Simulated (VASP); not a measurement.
# Ni3GeC in VASP: notebook, part 2 of 2

VASP 6.6.1.

## (3) Single point, PBEsol, collinear spin, ferromagnetic start

This run uses another cell than the first one, of 10.83 Å³/atom.

File INCAR:

```
PREC     = Accurate       # precision mode
ENCUT    = 520            # plane-wave cutoff, eV
EDIFF    = 1E-6           # SCF threshold, eV
ISMEAR   = -1             # smearing method
SIGMA    = 0.15           # smearing width, eV
LREAL    = False          # projectors in reciprocal space
LASPH    = True           # aspherical terms in the spheres
NELM     = 150            # most SCF steps
ALGO     = Normal         # electronic algorithm
ISIF     = 2              # what is computed and relaxed
LWAVE    = False          # write WAVECAR
LCHARG   = False          # write CHGCAR
ISPIN    = 2              # spin polarisation
MAGMOM   = 1.5 1.5 1.5 0 0 # initial moments
LORBIT   = 11             # projections on sites
LMAXMIX  = 4              # l up to which the mixer works
GGA      = PS             # functional
NBANDS   = 36             # bands
```

File KPOINTS:

```
Automatic mesh
0
Gamma
  9 9 9
```

File POSCAR:

```
Ni3GeC
1.0
    3.8087100000      0.0000000000      0.0000000000
    0.0000000000      3.8087100000      0.0000000000
    0.0000000000      0.0000000000      3.7325358000
Ni Ge C
3 1 1
Direct
    0.0000000000      0.5000000000      0.5000000000
    0.5000000000      0.5000000000      0.0000000000
    0.5000000000      0.0000000000      0.5000000000
    0.0000000000      0.0000000000      0.0000000000
    0.5000000000      0.5000000000      0.5000000000
```

Potentials or basis: VASP PAW PBE potentials, release 64 (Ni, Ge_d, C).

Started as:

```bash
cat potpaw_PBE.64/Ni/POTCAR potpaw_PBE.64/Ge_d/POTCAR potpaw_PBE.64/C/POTCAR > POTCAR
mpirun -np 1 vasp_std > vasp.out
```

OUTCAR:

```text
PREC = Accurate
   ENCUT = 520
   EDIFF = 1E-6
   ISMEAR = -1
   LREAL = False
   LASPH = True
   NELM = 150
   ISIF = 2
   ISPIN = 2
   LORBIT = 11
   GGA = PS

 ion  position               nearest neighbor table
   1  0.000  0.500  0.500-   5 1.90   5 1.90   2 2.67   2 2.67   4 2.67   4 2.67   4 2.67   2 2.67
                             4 2.67   2 2.67   3 2.69   3 2.69   3 2.69   3 2.69
   2  0.500  0.500  0.000-   5 1.87   5 1.87   1 2.67   1 2.67   3 2.67   3 2.67   3 2.67   3 2.67
                             1 2.67   1 2.67   4 2.69   4 2.69   4 2.69   4 2.69
   3  0.500  0.000  0.500-   5 1.90   5 1.90   2 2.67   2 2.67   4 2.67   2 2.67   4 2.67   2 2.67
                             4 2.67   4 2.67   1 2.69   1 2.69   1 2.69   1 2.69
   4  0.000  0.000  0.000-   1 2.67   3 2.67   1 2.67   3 2.67   1 2.67   1 2.67   3 2.67   3 2.67
                             2 2.69   2 2.69   2 2.69   2 2.69
   5  0.500  0.500  0.500-   2 1.87   2 1.87   3 1.90   1 1.90   3 1.90   1 1.90

  LATTYP: Found a simple tetragonal cell.
 ALAT       =     3.8087100000
 C/A-ratio  =     0.9800000000

  Lattice vectors:

 A1 = (   3.8087100000,   0.0000000000,   0.0000000000)
 A2 = (   0.0000000000,   3.8087100000,   0.0000000000)
 A3 = (   0.0000000000,   0.0000000000,   3.7325358000)

Analysis of symmetry for initial positions (statically):
=====================================================================
 Subroutine PRICEL returns:
 Original cell was already a primitive cell.

 Routine SETGRP: Setting up the symmetry group for a
 simple tetragonal supercell.

 Subroutine GETGRP returns: Found 16 space group operations
 (whereof 16 operations were pure point group operations)
 out of a pool of 16 trial point group operations.

The static configuration has the point symmetry D_4h.

Analysis of symmetry for dynamics (positions and initial velocities):
=====================================================================
 Subroutine PRICEL returns:
 Original cell was already a primitive cell.

 Routine SETGRP: Setting up the symmetry group for a
 simple tetragonal supercell.

 Subroutine GETGRP returns: Found 16 space group operations
 (whereof 16 operations were pure point group operations)
 out of a pool of 16 trial point group operations.

The dynamic configuration has the point symmetry D_4h.

Analysis of structural, dynamic, and magnetic symmetry:
=====================================================================
 Subroutine PRICEL returns:
 Original cell was already a primitive cell.

 Routine SETGRP: Setting up the symmetry group for a
 simple tetragonal supercell.

 Subroutine GETGRP returns: Found 16 space group operations
 (whereof 16 operations were pure point group operations)
 out of a pool of 16 trial point group operations.

The overall configuration has the point symmetry D_4h.

 Subroutine INISYM returns: Found 16 space group operations
 (whereof 16 operations are pure point group operations),
 and found     1 'primitive' translations

----------------------------------------------------------------------------------------

                                     Primitive cell

  volume of cell :      54.1452

  direct lattice vectors                    reciprocal lattice vectors
     3.808710000  0.000000000  0.000000000     0.262556089  0.000000000  0.000000000
     0.000000000  3.808710000  0.000000000     0.000000000  0.262556089  0.000000000
     0.000000000  0.000000000  3.732535800     0.000000000  0.000000000  0.267914376
[... 96 lines left out ...]
   ISIF   =      2    stress and relaxation
   ISYM   =      2    0-nonsym 1-usesym 2-fastsym
   POTIM  = 0.5000    time-step for ionic-motion
   TEBEG  =    0.0;   TEEND  =   0.0 temperature during run
   PSTRESS=    0.0 pullay stress
   NELECT =      48.0000    total number of electrons
   NUPDOWN=      -1.0000    fix difference up-down
   EMIN   =  10.00;   EMAX   =-10.00  energy-range for DOS
   EFERMI =   0.00;   METHOD = LEGACY
   ISMEAR =    -1;   SIGMA  =   0.15  broadening in eV -4-tet -1-fermi 0-gaus
   EFERMI_NEDOS =   21; number of points for ismear=-14 and -15
   IALGO  =     38    algorithm
   IMIX   =      4    mixing-type and parameters
     AMIX     =   0.40;   BMIX     =  1.00
     AMIX_MAG =   1.60;   BMIX_MAG =  1.00
  volume/ion in A,a.u.               =      10.83        73.08
  Fermi-wavevector in a.u.,A,eV,Ry     =   1.572662  2.971900 33.650811  2.473265
  Thomas-Fermi vector in A             =   2.674062
   LORBIT       =     11    0 simple, 1 ext, 2 COOP (PROOUT), +10 PAW based schemes
   GGA     = PS    functional components
   LHFCALC =     F    Hartree Fock is set to
   AEXX    =    0.0000 exact exchange contribution
   IVDW    =     0    specifies the selected vdW correction
   LEPSILON=     F    determine dielectric tensor
   LRPA    =     F    only Hartree local field effects (RPA)
 spin polarized calculation
  energy-cutoff  :      520.00
  volume of cell :       54.15
 maximum number of plane-waves:      1471
   NGX = 15   NGY = 15   NGZ = 13

 number of electron      47.9999992 magnetization      -0.0004186

 number of electron      47.9999992 magnetization       0.0003222

 Free energy of the ion-electron system (eV)
  ---------------------------------------------------
  ext. energy  EPLUGINS =         0.00000000
  ---------------------------------------------------
  free energy    TOTEN  =       -32.96244657 eV

  energy without entropy =      -32.69472428  energy(sigma->0) =      -32.82858542

 E-fermi :   9.4059     XC(G=0): -13.0908

 val. band max:        9.3846719669   @ k =   0.2222   0.0000   0.2222
 cond. band min:       9.4086267844   @ k =   0.4444   0.2222   0.2222
 fundamental gap:      0.0239548175
 Fermi energy:         9.4058995515

 spin component 1

 k-point     1 :       0.0000    0.0000    0.0000
  band No.  band energies     occupation
      1     -15.4279      1.00000
      2     -15.4251      1.00000
      3     -15.4233      1.00000
      4     -15.4226      1.00000
      5     -15.4226      1.00000
      6      -4.8790      1.00000
[... 925 lines left out ...]
     35      21.8820      0.00000
     36      22.4133      0.00000

 [... further k-points ...]

 spin component 2

 k-point     1 :       0.0000    0.0000    0.0000
  band No.  band energies     occupation
      1     -15.4279      1.00000
      2     -15.4251      1.00000
      3     -15.4233      1.00000
      4     -15.4226      1.00000
      5     -15.4226      1.00000
      6      -4.8790      1.00000
[... 925 lines left out ...]
     35      21.8820      0.00000
     36      22.4133      0.00000

 [... further k-points ...]

------------------------ aborting loop because EDIFF is reached ----------------------------------------

  FORCE on cell =-STRESS in cart. coord.  units (eV):
  Direction    XX          YY          ZZ          XY          YZ          ZX
  --------------------------------------------------------------------------------------
  -------------------------------------------------------------------------------------
  Total       -1.2415028     -1.2415028      0.2269785      0.0000000     -0.0000000      0.0000000
  in kB      -36.7365593    -36.7365593      6.7163844      0.0000000     -0.0000000      0.0000000
  external PRESSURE =     -22.2522448 kB  Pullay stress =       0.0000000 kB

 VOLUME and BASIS-vectors are now :
 -----------------------------------------------------------------------------
  energy-cutoff  :      520.00
  volume of cell :       54.15
      direct lattice vectors                 reciprocal lattice vectors
     3.808710000  0.000000000  0.000000000     0.262556089  0.000000000  0.000000000
     0.000000000  3.808710000  0.000000000     0.000000000  0.262556089  0.000000000
     0.000000000  0.000000000  3.732535800     0.000000000  0.000000000  0.267914376

 POSITION                                       TOTAL-FORCE (eV/Angst)
 -----------------------------------------------------------------------------------
      0.00000      1.90436      1.86627         0.000000      0.000000      0.000000
      1.90436      1.90436      0.00000         0.000000      0.000000      0.000000
      1.90436      0.00000      1.86627         0.000000      0.000000      0.000000
      0.00000      0.00000      0.00000         0.000000      0.000000      0.000000
      1.90436      1.90436      1.86627         0.000000      0.000000      0.000000
 -----------------------------------------------------------------------------------
    total drift:                                0.000000      0.000000      0.000000

  FREE ENERGIE OF THE ION-ELECTRON SYSTEM (eV)
  ---------------------------------------------------
  free  energy   TOTEN  =       -32.9624465665 eV

  energy  without entropy=      -32.6947242790  energy(sigma->0) =      -32.82858542

 total charge

# of ion       s       p       d       tot
------------------------------------------
    1        0.447   0.585   8.481   9.513
    2        0.462   0.620   8.488   9.571
    3        0.447   0.585   8.481   9.513
    4        1.152   1.040  10.056  12.248
    5        0.874   1.541   0.000   2.415
--------------------------------------------------
tot          3.381   4.371  35.507  43.259

 magnetization (x)

# of ion       s       p       d       tot
------------------------------------------
    1        0.000   0.000   0.000   0.000
    2        0.000   0.000   0.000   0.000
    3        0.000   0.000   0.000   0.000
    4        0.000  -0.000  -0.000   0.000
    5       -0.000   0.000   0.000  -0.000
--------------------------------------------------
tot          0.000   0.000   0.000   0.000
```

Wall time 7.9 min (1 thread of Intel Xeon (Emerald Rapids), shared host); peak memory 0.33 GiB.

What came out:

```
Free energy                                           : -32.9624 eV
Pressure                                              : -2.2 GPa
Band gap on the k mesh                                : zero (filled and empty bands overlap)
Net moment                                            : 0.00 μB per cell
Valence electrons inside the program's atomic spheres : Ni 9.51, 9.57 (each value once); Ge 12.25; C 2.42
```

Caveat: the moments typed at the start vanished in this run; the PAW data sets were made with another functional, which shifts forces and pressure a little.

The gap in the log of VASP goes by the Fermi energy; the results here count the filled bands.